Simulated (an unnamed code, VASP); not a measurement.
**W: VASP beside the unnamed code**

```
W
1.0
     0.00000    2.00256    2.00256
     2.00256    0.00000    2.00256
     2.00256    2.00256    0.00000
W
1
Cartesian
  0.0000 0.0000 0.0000
```

Change from the starting cell: functional lda, volume scaled by 0.96.

Alike in both runs: task single point; functional LDA; k mesh 14 × 14 × 14; occupations fermi-dirac, width 0.05 eV; no spin polarisation.

```csv
,VASP,unnamed code
version,VASP 6.6.1,unnamed code
potentials or method,"VASP PAW LDA potentials, release 64 (W_sv), cutoff 500 eV","all-electron LAPW, scalar-relativistic"
```

|  | VASP | unnamed code | unnamed code less VASP |
| --- | --- | --- | --- |
| pressure (GPa) | -5.4 | -7.0 | -1.63 |

LDA's correlation is that of Perdew and Zunger in VASP and of Perdew and Wang (1992) in the unnamed code. The unnamed code ran all-electron here, and VASP with PAW potentials.

Spin-orbit coupling is off throughout.

Run times:

- unnamed code: 20 s of wall time on 1 thread of an Arm Neoverse V1, started by `dft run input.yaml --threads 1 --pin off --max-ram 2048MiB --backend cpu --events-out ev --progress --plain --runs-dir out`.

Each run was timed once on a shared host, so it is rough. A run may also have computed things that aren't shown. The unnamed code was a development build. These times show the scale of the cost.
